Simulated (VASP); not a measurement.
# LiH8ClO4 in VASP: single point with PBE+D3(BJ)

Aim: the single point of LiH8ClO4 with PBE+D3(BJ).

All numbers are computed with VASP 6.6.1; they aren't measurements. Logs are shortened: lines on timing, memory, paths and dates and some standing lists are left out, and cuts for length are marked.

### 1 The cell of the first run

The cell holds a disordered packing, 14 atoms: a = 5.974 Å, b = 5.974 Å, c = 5.974 Å, α = 90.00°, β = 90.00°, γ = 90.00°.

### 2 Single point, PBE+D3(BJ)

Contents of INCAR:

```
  ALGO = Normal
  EDIFF = 1E-6
  ENCUT = 650
  GGA = PE
  GGA_COMPAT = False
  ISIF = 2
  ISMEAR = -1
  IVDW = 12
  LASPH = True
  LCHARG = False
  LREAL = False
  LWAVE = False
  NBANDS = 34
  NELM = 120
  PREC = Accurate
  SIGMA = 0.02
```

Contents of KPOINTS:

```
k-points
0
Gamma
  1 1 1
```

Contents of POSCAR:

```
LiH8ClO4
1.0
    5.9739610000      0.0000000000      0.0000000000
    0.0000000000      5.9739610000      0.0000000000
    0.0000000000      0.0000000000      5.9739610000
O H Li Cl
4 8 1 1
Direct
    0.6995693477      0.4220985038      0.5324440518
    0.7703264216      1.0274255222      1.0532375421
    0.4606324012      0.6819261123      0.0260296309
    0.2814882789      0.1963186569     -0.1327929660
    0.8208456667      0.5319083938      0.5561636576
    0.6602654420      0.4516936083      0.3649337517
    0.7692718449      0.8758343083      1.0555140886
    0.8653554986      1.0277770478      1.2063352941
    0.4327614459      0.7520303531      0.1773530159
    0.3145986390      0.5644496173      0.0282224809
    0.2408787068      0.0396554313     -0.0971717090
    0.3708594683      0.2295796708      0.0041848281
   -0.1871120350      0.0651661435      0.7465063799
    0.9784965118      0.7989841246      0.4804517472
```

Potentials or basis: VASP PAW PBE potentials, release 64 (O, H, Li_sv, Cl).

Command:

```console
$ cat potpaw_PBE.64/O/POTCAR potpaw_PBE.64/H/POTCAR potpaw_PBE.64/Li_sv/POTCAR potpaw_PBE.64/Cl/POTCAR > POTCAR
$ mpirun -np 1 vasp_gam > vasp.out
```

OUTCAR:

```text
EDIFF = 1E-6
   ENCUT = 650
   GGA = PE
   ISIF = 2
   ISMEAR = -1
   IVDW = 12
   LASPH = True
   LREAL = False
   NELM = 120
   PREC = Accurate
 IVDW          = 12

 ion  position               nearest neighbor table
   1  0.700  0.422  0.532-   5 0.99   6 1.04
   2  0.770  0.027  0.053-   7 0.91   8 1.08  13 1.86
   3  0.461  0.682  0.026-   9 1.01  10 1.12
   4  0.281  0.196  0.867-  11 0.99  12 1.00
   5  0.821  0.532  0.556-   1 0.99
   6  0.660  0.452  0.365-   1 1.04
   7  0.769  0.876  0.056-   2 0.91
   8  0.865  0.028  0.206-   2 1.08
   9  0.433  0.752  0.177-   3 1.01
  10  0.315  0.564  0.028-   3 1.12
  11  0.241  0.040  0.903-   4 0.99
  12  0.371  0.230  0.004-   4 1.00
  13  0.813  0.065  0.747-   2 1.86  14 2.46
  14  0.978  0.799  0.480-  13 2.46

  LATTYP: Found a simple cubic cell.
 ALAT       =     5.9739610000

  Lattice vectors:

 A1 = (   5.9739610000,   0.0000000000,   0.0000000000)
 A2 = (   0.0000000000,   5.9739610000,   0.0000000000)
 A3 = (   0.0000000000,   0.0000000000,   5.9739610000)

Analysis of symmetry for initial positions (statically):
=====================================================================
 Subroutine PRICEL returns:
 Original cell was already a primitive cell.

 Routine SETGRP: Setting up the symmetry group for a
 simple cubic supercell.

 Subroutine GETGRP returns: Found  1 space group operations
 (whereof  1 operations were pure point group operations)
 out of a pool of 48 trial point group operations.

The static configuration has the point symmetry C_1 .

Analysis of symmetry for dynamics (positions and initial velocities):
=====================================================================
 Subroutine PRICEL returns:
 Original cell was already a primitive cell.

 Routine SETGRP: Setting up the symmetry group for a
 simple cubic supercell.

 Subroutine GETGRP returns: Found  1 space group operations
 (whereof  1 operations were pure point group operations)
 out of a pool of 48 trial point group operations.

The dynamic configuration has the point symmetry C_1 .

 Subroutine INISYM returns: Found  1 space group operations
 (whereof  1 operations are pure point group operations),
 and found     1 'primitive' translations

----------------------------------------------------------------------------------------

                                     Primitive cell

  volume of cell :     213.2000

  direct lattice vectors                    reciprocal lattice vectors
     5.973961000  0.000000000  0.000000000     0.167393125  0.000000000  0.000000000
     0.000000000  5.973961000  0.000000000     0.000000000  0.167393125  0.000000000
     0.000000000  0.000000000  5.973961000     0.000000000  0.000000000  0.167393125

  length of vectors
     5.973961000  5.973961000  5.973961000     0.167393125  0.167393125  0.167393125

  position of ions in fractional coordinates (direct lattice)
     0.699569348  0.422098504  0.532444052
     0.770326422  0.027425522  0.053237542
     0.460632401  0.681926112  0.026029631
     0.281488279  0.196318657  0.867207034
     0.820845667  0.531908394  0.556163658
     0.660265442  0.451693608  0.364933752
     0.769271845  0.875834308  0.055514089
     0.865355499  0.027777048  0.206335294
     0.432761446  0.752030353  0.177353016
     0.314598639  0.564449617  0.028222481
     0.240878707  0.039655431  0.902828291
     0.370859468  0.229579671  0.004184828
     0.812887965  0.065166144  0.746506380
     0.978496512  0.798984125  0.480451747

  ion indices of the primitive-cell ions
   primitive index   ion index
                 1           1
                 2           2
                 3           3
                 4           4
                 5           5
                 6           6
                 7           7
                 8           8
                 9           9
                10          10
                11          11
                12          12
                13          13
                14          14

----------------------------------------------------------------------------------------

 KPOINTS: k-points

Automatic generation of k-mesh.
 Grid dimensions read from file:
 generate k-points for:    1    1    1

 Generating k-lattice:

  Cartesian coordinates                     Fractional coordinates (reciprocal lattice)
     0.167393125  0.000000000  0.000000000     1.000000000  0.000000000  0.000000000
     0.000000000  0.167393125  0.000000000     0.000000000  1.000000000  0.000000000
     0.000000000  0.000000000  0.167393125     0.000000000  0.000000000  1.000000000

  Length of vectors
     0.167393125  0.167393125  0.167393125

  Shift w.r.t. Gamma in fractional coordinates (k-lattice)
     0.000000000  0.000000000  0.000000000

 Subroutine IBZKPT returns following result:
 ===========================================

 Found      1 irreducible k-points:

 Following reciprocal coordinates:
            Coordinates               Weight
  0.000000  0.000000  0.000000      1.000000
   k-points           NKPTS =      1   k-points in BZ     NKDIM =      1   number of bands    NBANDS=     34
   number of dos      NEDOS =    301   number of ions     NIONS =     14
   total plane-waves  NPLWV = 125000
   dimension x,y,z NGX =    50 NGY =   50 NGZ =   50
   dimension x,y,z NGXF=   100 NGYF=  100 NGZF=  100
   ions per type =               4   8   1   1
   NGX,Y,Z   is equivalent  to a cutoff of  13.91, 13.91, 13.91 a.u.
   NGXF,Y,Z  is equivalent  to a cutoff of  27.83, 27.83, 27.83 a.u.
 SYSTEM =  unknown system
   PREC   = accura    normal or accurate (medium, high low for compatibility)
   ISTART =      0    job   : 0-new  1-cont  2-samecut
   ICHARG =      2    charge: 1-file 2-atom 10-const
   ISPIN  =      1    spin polarized calculation?
   LNONCOLLINEAR =      F non collinear calculations
   LSORBIT =      F    spin-orbit coupling
   LASPH  =      T    aspherical Exc in radial PAW
   ENCUT  =  650.0 eV  47.77 Ry    6.91 a.u.  12.42 12.42 12.42*2*pi/ulx,y,z
   NELM   =    120;   NELMIN=  2; NELMDL= -5     # of ELM steps
   EDIFF  = 0.1E-05   stopping-criterion for ELM
   LREAL  =      F    real-space projection
[... 7 lines left out ...]
   TEBEG  =    0.0;   TEEND  =   0.0 temperature during run
   PSTRESS=    0.0 pullay stress
   NELECT =      42.0000    total number of electrons
   NUPDOWN=      -1.0000    fix difference up-down
   EMIN   =  10.00;   EMAX   =-10.00  energy-range for DOS
   EFERMI =   0.00;   METHOD = LEGACY
   ISMEAR =    -1;   SIGMA  =   0.02  broadening in eV -4-tet -1-fermi 0-gaus
   EFERMI_NEDOS =   21; number of points for ismear=-14 and -15
   IALGO  =     38    algorithm
   IMIX   =      4    mixing-type and parameters
     AMIX     =   0.40;   BMIX     =  1.00
     AMIX_MAG =   1.60;   BMIX_MAG =  1.00
  volume/ion in A,a.u.               =      15.23       102.77
  Fermi-wavevector in a.u.,A,eV,Ry     =   0.952567  1.800091 12.345708  0.907384
  Thomas-Fermi vector in A             =   2.081142
   LORBIT       =      0    0 simple, 1 ext, 2 COOP (PROOUT), +10 PAW based schemes
   GGA     = PE    functional components
   LHFCALC =     F    Hartree Fock is set to
   AEXX    =    0.0000 exact exchange contribution
   IVDW    =    12    specifies the selected vdW correction
   LEPSILON=     F    determine dielectric tensor
   LRPA    =     F    only Hartree local field effects (RPA)
 non-spin polarized calculation
  energy-cutoff  :      650.00
  volume of cell :      213.20
 maximum number of plane-waves:      4061
 NGX is ok and might be reduce to    50

 number of electron      42.0000007 magnetization

 Free energy of the ion-electron system (eV)
  ---------------------------------------------------
  ext. energy  EPLUGINS =         0.00000000
  ---------------------------------------------------
  free energy    TOTEN  =       -63.57349237 eV

  energy without entropy =      -63.57349237  energy(sigma->0) =      -63.57349237

 E-fermi :  -2.9259     XC(G=0):  -6.0438

 val. band max:       -3.4534427988   @ k =   0.0000   0.0000   0.0000
 cond. band min:       0.1982975050   @ k =   0.0000   0.0000   0.0000
 fundamental gap:      3.6517403038
 Fermi energy:        -2.9258591332

 k-point     1 :       0.0000    0.0000    0.0000
  band No.  band energies     occupation
      1     -47.5401      2.00000
      2     -23.4422      2.00000
      3     -22.4474      2.00000
      4     -22.0381      2.00000
      5     -21.4277      2.00000
      6     -15.6376      2.00000
      7     -10.1842      2.00000
      8      -9.9642      2.00000
      9      -9.3170      2.00000
     10      -9.0888      2.00000
     11      -8.4180      2.00000
     12      -7.0905      2.00000
     13      -6.8260      2.00000
     14      -6.4457      2.00000
     15      -5.5410      2.00000
     16      -4.7476      2.00000
     17      -4.4597      2.00000
     18      -4.1319      2.00000
     19      -3.8749      2.00000
     20      -3.8423      2.00000
     21      -3.4534      2.00000
     22       0.1983      0.00000
     23       3.3376      0.00000
     24       3.7542      0.00000
     25       3.9182      0.00000
     26       4.1123      0.00000
     27       4.5604      0.00000
     28       5.1688      0.00000
     29       5.5124      0.00000
     30       6.1361      0.00000
     31       6.3963      0.00000
     32       6.6472      0.00000
     33       7.0278      0.00000
 [bands above 33 left out]

------------------------ aborting loop because EDIFF is reached ----------------------------------------

 Edisp (eV)   -0.51676

 E8    (eV) :    -0.1316

  FORCE on cell =-STRESS in cart. coord.  units (eV):
  Direction    XX          YY          ZZ          XY          YZ          ZX
  --------------------------------------------------------------------------------------
  -------------------------------------------------------------------------------------
  Total      -3.60509     1.65677    -8.16271     0.85060     0.71869    -1.72313
  in kB     -27.09191    12.45050   -61.34202     6.39221     5.40086   -12.94917
  external pressure =      -25.33 kB  Pullay stress =        0.00 kB

 VOLUME and BASIS-vectors are now :
 -----------------------------------------------------------------------------
  energy-cutoff  :      650.00
  volume of cell :      213.20
      direct lattice vectors                 reciprocal lattice vectors
     5.973961000  0.000000000  0.000000000     0.167393125  0.000000000  0.000000000
     0.000000000  5.973961000  0.000000000     0.000000000  0.167393125  0.000000000
     0.000000000  0.000000000  5.973961000     0.000000000  0.000000000  0.167393125

 POSITION                                       TOTAL-FORCE (eV/Angst)
 -----------------------------------------------------------------------------------
      4.17920      2.52160      3.18080        -0.933879     -0.712015     -2.191849
      4.60190      0.16384      0.31804         1.958729      3.874190      2.690755
      2.75180      4.07380      0.15550        -3.708000     -2.179805      1.777261
      1.68160      1.17280      5.18066         0.206975     -0.568977      1.258831
      4.90370      3.17760      3.32250        -0.047184      0.200393     -0.153486
      3.94440      2.69840      2.18010         0.614020     -0.529383      2.601964
      4.59560      5.23220      0.33164        -0.839366     -4.882310     -0.464834
      5.16960      0.16594      1.23264        -1.160689      0.616424     -1.832556
      2.58530      4.49260      1.05950         0.280140     -0.409154     -1.111319
      1.87940      3.37200      0.16860         3.253272      2.560174     -0.434746
      1.43900      0.23690      5.39346         0.140717      0.392503     -0.472768
      2.21550      1.37150      0.02500        -0.241514     -0.030778     -0.889873
      4.85616      0.38930      4.45960         0.027022      0.500724     -0.777235
      5.84550      4.77310      2.87020         0.449757      1.168014     -0.000144
 -----------------------------------------------------------------------------------
    total drift:                                0.000065      0.000417     -0.000056

  FREE ENERGIE OF THE ION-ELECTRON SYSTEM (eV)
  ---------------------------------------------------
  free  energy   TOTEN  =       -64.0902572415 eV

  energy  without entropy=      -64.0902572415  energy(sigma->0) =      -64.09025724
```

Run time: 33 s. Hardware: 1 thread of Intel Xeon (Emerald Rapids), shared host; peak memory 0.34 GiB.

What came out:

| Property | Result |
| --- | --- |
| Free energy | -64.0903 eV |
| Pressure | -2.5 GPa |
| Largest force | 5.107 eV/Å |
| Dispersion energy per atom | -0.037 eV |

Forces in eV/Å, atoms in the order of the input:
```
O   -0.934 -0.712 -2.192
O    1.959  3.874  2.691
O   -3.708 -2.180  1.777
O    0.207 -0.569  1.259
H   -0.047  0.200 -0.153
H    0.614 -0.529  2.602
H   -0.839 -4.882 -0.465
H   -1.161  0.616 -1.833
H    0.280 -0.409 -1.111
H    3.253  2.560 -0.435
H    0.141  0.393 -0.473
H   -0.242 -0.031 -0.890
Li   0.027  0.501 -0.777
Cl   0.450  1.168  0.000
```

Caveat: the k points lie up to 1.05 Å⁻¹ apart, too coarse for converged energies, forces and pressures; the atoms stand as in a frame of molecular dynamics.
